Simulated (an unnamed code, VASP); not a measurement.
**SnTeO4: VASP beside the unnamed code**

```
CELL_PARAMETERS angstrom
-2.54302 2.54302 2.86876
2.54302 -2.54302 2.86876
2.54302 2.54302 -2.86876
ATOMIC_POSITIONS crystal
Sn 0.00000 0.00000 0.00000
Te 0.50000 0.50000 0.00000
O 0.95317 0.45317 0.90633
O 0.54683 0.04683 0.09367
O 0.04683 0.95317 0.50000
O 0.45317 0.54683 0.50000
```

Change from the starting cell: species swapped into the Zr4FeCo type (I422, No. 97).

Alike in both runs: functional PBE; k mesh 6 × 6 × 6; occupations gaussian, width 0.1 eV; no spin polarisation.

The unnamed code relaxed the structure, and its values are those at the end. VASP's run is a single point on that final structure, the one shown.

```csv
,VASP,unnamed code
version,VASP 6.6.1,unnamed code
potentials or method,"VASP PAW PBE potentials, release 64 (Sn_d, Te, O)","scalar-relativistic, plane waves, PAW"
plane-wave cutoff (eV),520,420
valence electrons in the cell,44,54
```

VASP gave:

```
gap on the k mesh at the Fermi level (eV) : none
pressure (GPa)                            : -0.6
rms of the force components (eV/Å)        : 0.012
```

Question: Which values does the unnamed code return?

Answer: gap on the k mesh at the Fermi level (eV): none; pressure (GPa): -0.3; rms of the force components (eV/Å): 0.008.

A gap of «none» marks a metal or a gap that the smearing closes. The functional is the same, so the differences come from potentials, cutoffs and numerics. VASP's potentials hold 44 valence electrons a cell and the unnamed code's 54, so a difference there can come from the potentials and not from the codes.

Neither program's run includes spin-orbit coupling.

Cost of the runs:

- unnamed code: 7.5 s of wall time on 1 thread of an Intel Xeon 6975P-C (Granite Rapids), started by `dft run input.yaml --threads 1 --pin off --max-ram 2560MiB --backend cpu --events-out ev --progress --plain --runs-dir out`.

Each run was timed once on a shared host, so it is rough. The unnamed code's time covers its whole relaxation, of 2 steps. The unnamed code was a development build.
